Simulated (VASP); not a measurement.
# GaAs (Imm2) in VASP: a series of runs, part 2 of 2

VASP 6.6.1.

## 3. Single point, PBEsol (strained cell)

Contents of INCAR:

```
  PREC = Accurate
  ENCUT = 500
  EDIFF = 1E-6
  ISMEAR = 0
  SIGMA = 0.02
  LREAL = False
  LASPH = True
  NELM = 120
  ALGO = Normal
  ISIF = 2
  LWAVE = False
  LCHARG = False
  GGA = PS
  NBANDS = 16
  GGA_COMPAT = False
```

Contents of KPOINTS:

```
regular mesh
0
Gamma
  10 10 10
```

Contents of POSCAR:

```
GaAs
1.0
    0.0156287813      2.8423823242      2.8208609262
    2.8423823242      0.0156287813      2.8208609262
    2.8580111055      2.8580111055      0.0000000000
Ga As
1 1
Direct
    0.0007577744      0.0007577744     -0.0007577744
    0.2492422256      0.2492422256      0.2507577744
```

Potentials or basis: VASP PAW PBE potentials, release 64 (Ga_d, As).

Started as:

```
$ cat potpaw_PBE.64/Ga_d/POTCAR potpaw_PBE.64/As/POTCAR > POTCAR
$ mpirun -np 1 vasp_std > vasp.out
```

OUTCAR:

```text
PREC = Accurate
   ENCUT = 500
   EDIFF = 1E-6
   ISMEAR = 0
   LREAL = False
   LASPH = True
   NELM = 120
   ISIF = 2
   GGA = PS

 ion  position               nearest neighbor table
   1  0.001  0.001  0.999-   2 2.45   2 2.45   2 2.46   2 2.46
   2  0.249  0.249  0.251-   1 2.45   1 2.45   1 2.46   1 2.46

  LATTYP: Found a body centered orthorhombic cell.
 ALAT       =     3.9976331979
 B/A-ratio  =     1.0110577601
 C/A-ratio  =     1.4112655097

  Lattice vectors:

 A1 = (   2.8423823242,   0.0156287813,  -2.8208609262)
 A2 = (  -2.8423823242,  -0.0156287813,  -2.8208609262)
 A3 = (   0.0156287813,   2.8423823242,   2.8208609262)

Analysis of symmetry for initial positions (statically):
=====================================================================
 Subroutine PRICEL returns:
 Original cell was already a primitive cell.

 Routine SETGRP: Setting up the symmetry group for a
 body centered orthorhombic supercell.

 Subroutine GETGRP returns: Found  4 space group operations
 (whereof  4 operations were pure point group operations)
 out of a pool of  8 trial point group operations.

The static configuration has the point symmetry C_2v.

Analysis of symmetry for dynamics (positions and initial velocities):
=====================================================================
 Subroutine PRICEL returns:
 Original cell was already a primitive cell.

 Routine SETGRP: Setting up the symmetry group for a
 body centered orthorhombic supercell.

 Subroutine GETGRP returns: Found  4 space group operations
 (whereof  4 operations were pure point group operations)
 out of a pool of  8 trial point group operations.

The dynamic configuration has the point symmetry C_2v.

 Subroutine INISYM returns: Found  4 space group operations
 (whereof  4 operations are pure point group operations),
 and found     1 'primitive' translations

----------------------------------------------------------------------------------------

                                     Primitive cell

  volume of cell :      45.5789

  direct lattice vectors                    reciprocal lattice vectors
     0.015628781  2.842382324  2.820860926    -0.176881356  0.176881356  0.177250851
     2.842382324  0.015628781  2.820860926     0.176881356 -0.176881356  0.177250851
     2.858011106  2.858011106  0.000000000     0.174946836  0.174946836 -0.177250851

  length of vectors
     4.004577119  4.004577119  4.041838067     0.306580972  0.306580972  0.304352846

  position of ions in fractional coordinates (direct lattice)
     0.000757774  0.000757774  0.999242226
     0.249242226  0.249242226  0.250757774

  ion indices of the primitive-cell ions
   primitive index   ion index
                 1           1
                 2           2

----------------------------------------------------------------------------------------

 KPOINTS: regular mesh

Automatic generation of k-mesh.
 Grid dimensions read from file:
 generate k-points for:   10   10   10

 Generating k-lattice:

  Cartesian coordinates                     Fractional coordinates (reciprocal lattice)
    -0.017688136  0.017688136  0.017725085     0.100000000 -0.000000000  0.000000000
     0.017688136 -0.017688136  0.017725085    -0.000000000  0.100000000  0.000000000
     0.017494684  0.017494684 -0.017725085     0.000000000  0.000000000  0.100000000

  Length of vectors
     0.030658097  0.030658097  0.030435285

  Shift w.r.t. Gamma in fractional coordinates (k-lattice)
     0.000000000  0.000000000  0.000000000

 Subroutine IBZKPT returns following result:
 ===========================================

 Found    171 irreducible k-points:

 Following reciprocal coordinates:
            Coordinates               Weight
  0.000000  0.000000  0.000000      1.000000
  0.100000  0.000000  0.000000      4.000000
  0.200000  0.000000  0.000000      4.000000
  0.300000 -0.000000  0.000000      4.000000
  0.400000  0.000000  0.000000      4.000000
  0.500000 -0.000000  0.000000      2.000000
[... 16 lines left out ...]
  0.300000  0.300000  0.000000      2.000000
  0.400000  0.300000  0.000000      4.000000
 [... further k-points ...]
   k-points           NKPTS =    171   k-points in BZ     NKDIM =    171   number of bands    NBANDS=     16
   number of dos      NEDOS =    301   number of ions     NIONS =      2
   total plane-waves  NPLWV =  27000
   dimension x,y,z NGX =    30 NGY =   30 NGZ =   30
   dimension x,y,z NGXF=    60 NGYF=   60 NGZF=   60
   ions per type =               1   1
   NGX,Y,Z   is equivalent  to a cutoff of  12.45, 12.45, 12.34 a.u.
   NGXF,Y,Z  is equivalent  to a cutoff of  24.91, 24.91, 24.68 a.u.
 SYSTEM =  unknown system
   PREC   = accura    normal or accurate (medium, high low for compatibility)
   ISTART =      0    job   : 0-new  1-cont  2-samecut
   ICHARG =      2    charge: 1-file 2-atom 10-const
   ISPIN  =      1    spin polarized calculation?
   LNONCOLLINEAR =      F non collinear calculations
   LSORBIT =      F    spin-orbit coupling
   LASPH  =      T    aspherical Exc in radial PAW
   ENCUT  =  500.0 eV  36.75 Ry    6.06 a.u.   7.30  7.30  7.37*2*pi/ulx,y,z
   NELM   =    120;   NELMIN=  2; NELMDL= -5     # of ELM steps
   EDIFF  = 0.1E-05   stopping-criterion for ELM
   LREAL  =      F    real-space projection
   EDIFFG = 0.1E-04   stopping-criterion for IOM
   NSW    =      0    number of steps for IOM
   IBRION =     -1    ionic relax: 0-MD 1-quasi-New 2-CG
   NFREE  =      0    steps in history (QN), initial steepest desc. (CG)
   ISIF   =      2    stress and relaxation
   ISYM   =      2    0-nonsym 1-usesym 2-fastsym
   POTIM  = 0.5000    time-step for ionic-motion
   TEBEG  =    0.0;   TEEND  =   0.0 temperature during run
   PSTRESS=    0.0 pullay stress
   NELECT =      18.0000    total number of electrons
   NUPDOWN=      -1.0000    fix difference up-down
   EMIN   =  10.00;   EMAX   =-10.00  energy-range for DOS
   EFERMI =   0.00;   METHOD = LEGACY
   ISMEAR =     0;   SIGMA  =   0.02  broadening in eV -4-tet -1-fermi 0-gaus
   EFERMI_NEDOS =   21; number of points for ismear=-14 and -15
   IALGO  =     38    algorithm
   IMIX   =      4    mixing-type and parameters
     AMIX     =   0.40;   BMIX     =  1.00
     AMIX_MAG =   1.60;   BMIX_MAG =  1.00
  volume/ion in A,a.u.               =      22.79       153.79
  Fermi-wavevector in a.u.,A,eV,Ry     =   1.201096  2.269743 19.628204  1.442632
  Thomas-Fermi vector in A             =   2.336914
   LORBIT       =      0    0 simple, 1 ext, 2 COOP (PROOUT), +10 PAW based schemes
   GGA     = PS    functional components
   LHFCALC =     F    Hartree Fock is set to
   AEXX    =    0.0000 exact exchange contribution
   IVDW    =     0    specifies the selected vdW correction
   LEPSILON=     F    determine dielectric tensor
   LRPA    =     F    only Hartree local field effects (RPA)
 non-spin polarized calculation
 Gauss-broadening in eV      SIGMA  =   0.02
  energy-cutoff  :      500.00
  volume of cell :       45.58
 maximum number of plane-waves:      1179
 NGX is ok and might be reduce to    30
   NGX = 15   NGY = 15   NGZ = 15

 number of electron      17.9999991 magnetization

 Free energy of the ion-electron system (eV)
  ---------------------------------------------------
  ext. energy  EPLUGINS =         0.00000000
  ---------------------------------------------------
  free energy    TOTEN  =        -9.09011849 eV

  energy without entropy =       -9.09011849  energy(sigma->0) =       -9.09011849

 E-fermi :   3.9242     XC(G=0):  -9.7338

 val. band max:        3.7490291767   @ k =   0.0000   0.0000   0.0000
 cond. band min:       4.1102839694   @ k =   0.0000   0.0000   0.0000
 fundamental gap:      0.3612547927
 Fermi energy:         3.9241866500

 k-point     1 :       0.0000    0.0000    0.0000
  band No.  band energies     occupation
      1     -11.0373      2.00000
      2     -11.0371      2.00000
      3     -11.0354      2.00000
      4     -10.9593      2.00000
      5     -10.9581      2.00000
      6      -8.9672      2.00000
[... 8 lines left out ...]
     15      13.7370      0.00000
     16      13.8804      0.00000
[... 419 lines left out ...]
 k-point    24 :       0.4000    0.3000    0.0000
  band No.  band energies     occupation
      1     -11.1270      2.00000
      2     -11.0022      2.00000
      3     -10.9995      2.00000
      4     -10.9772      2.00000
      5     -10.9484      2.00000
      6      -7.2312      2.00000
[... 8 lines left out ...]
     15      15.8972      0.00000
     16      16.4189      0.00000

 [... further k-points ...]

------------------------ aborting loop because EDIFF is reached ----------------------------------------

  FORCE on cell =-STRESS in cart. coord.  units (eV):
  Direction    XX          YY          ZZ          XY          YZ          ZX
  --------------------------------------------------------------------------------------
  -------------------------------------------------------------------------------------
  Total       -0.1160530     -0.1160530      0.0102973     -0.1690573      0.0000000      0.0000000
  in kB       -4.0794686     -4.0794686      0.3619677     -5.9426607      0.0000000      0.0000000
  external PRESSURE =      -2.5989899 kB  Pullay stress =       0.0000000 kB

 VOLUME and BASIS-vectors are now :
 -----------------------------------------------------------------------------
  energy-cutoff  :      500.00
  volume of cell :       45.58
      direct lattice vectors                 reciprocal lattice vectors
     0.015628781  2.842382324  2.820860926    -0.176881356  0.176881356  0.177250851
     2.842382324  0.015628781  2.820860926     0.176881356 -0.176881356  0.177250851
     2.858011106  2.858011106  0.000000000     0.174946836  0.174946836 -0.177250851

 POSITION                                       TOTAL-FORCE (eV/Angst)
 -----------------------------------------------------------------------------------
      2.85801      2.85801      0.00428        -0.000000     -0.000000      0.000318
      1.42901      1.42901      1.40616         0.000000      0.000000     -0.000318
 -----------------------------------------------------------------------------------
    total drift:                               -0.000000     -0.000000      0.000241

  FREE ENERGIE OF THE ION-ELECTRON SYSTEM (eV)
  ---------------------------------------------------
  free  energy   TOTEN  =        -9.0901184939 eV

  energy  without entropy=       -9.0901184939  energy(sigma->0) =       -9.09011849
```

OSZICAR:

```text
N       E                     dE             d eps       ncg     rms          rms(c)
DAV:   1     0.806915789291E+02    0.80692E+02   -0.87863E+03  5664   0.151E+03
DAV:   2    -0.292450407725E+01   -0.83616E+02   -0.79856E+02  6320   0.301E+02
DAV:   3    -0.919193448089E+01   -0.62674E+01   -0.62494E+01  6704   0.650E+01
DAV:   4    -0.928562796428E+01   -0.93693E-01   -0.93681E-01  6776   0.883E+00
DAV:   5    -0.928696675820E+01   -0.13388E-02   -0.13388E-02  6856   0.945E-01    0.291E+00
DAV:   6    -0.912266912713E+01    0.16430E+00   -0.22469E-01  8384   0.909E+00    0.171E+00
DAV:   7    -0.909170839135E+01    0.30961E-01   -0.58316E-02  8312   0.200E+00    0.533E-01
DAV:   8    -0.908990245667E+01    0.18059E-02   -0.91735E-03  6736   0.109E+00    0.103E-01
DAV:   9    -0.909006612448E+01   -0.16367E-03   -0.68927E-04  7072   0.325E-01    0.425E-02
DAV:  10    -0.909009760854E+01   -0.31484E-04   -0.49545E-05  8088   0.700E-02    0.228E-02
DAV:  11    -0.909011848896E+01   -0.20880E-04   -0.24122E-05  6232   0.491E-02    0.258E-03
DAV:  12    -0.909011849395E+01   -0.49899E-08   -0.80313E-07  5408   0.139E-02
   1 F= -.90901185E+01 E0= -.90901185E+01  d E =-.730380E-38
```

stdout:

```text
POSCAR found type information on POSCAR GaAs
 POSCAR found :  2 types and       2 ions
 scaLAPACK will be used
 -----------------------------------------------------------------------------
|                                                                             |
|                                                                             |
|     You enforced a specific xc type in the INCAR file but a different       |
|     I HOPE YOU KNOW WHAT YOU ARE DOING!                                     |
|                                                                             |
 -----------------------------------------------------------------------------

 LDA part: xc-table for (Slater+PW92), standard interpolation
 POSCAR, INCAR and KPOINTS ok, starting setup
 FFT: planning ... GRIDC
 FFT: planning ... GRID_SOFT
 FFT: planning ... GRID
 WAVECAR not read
 entering main loop
```

Run time: 2.1 min. Hardware: 1 thread of Intel Xeon 8259CL, shared host; peak memory 0.26 GiB.

What came out:

```
Free energy            : -9.0901 eV
Pressure               : -0.3 GPa
Band gap on the k mesh : 0.36 eV
```

Stress tensor (GPa, compression positive):
```
-0.41 -0.59  0.00
-0.59 -0.41  0.00
 0.00  0.00  0.04
```

Levels at points of the mesh, in eV from the valence-band top:
```csv
k point,band 5,band 6,band 7,band 8,band 9,band 10,band 11,band 12,band 13,band 14
"(0.00, 0.00, 0.00)",-14.71,-12.72,-0.08,0.00,0.00,0.36,3.61,3.65,3.73,7.34
"(0.50, 0.00, 0.00)",-14.70,-10.94,-6.65,-1.23,-1.14,0.82,4.49,4.57,7.52,10.21
"(0.50, 0.50, 0.00)",-14.69,-10.22,-6.81,-2.79,-2.66,1.28,1.54,10.01,10.06,10.80
"(0.00, 0.00, 0.50)",-14.70,-10.99,-6.67,-1.15,-1.12,0.93,4.57,4.59,7.58,10.14
"(0.50, 0.00, 0.50)",-14.70,-10.24,-6.85,-2.68,-2.67,1.35,1.57,9.98,10.05,10.77
```

Caveat: the cell differs from its parent crystal (strained cell); semilocal functionals underestimate gaps, and a narrow one can read as zero; the PAW data sets were made with another functional, which shifts forces and pressure a little. A k mesh can miss the band edges.
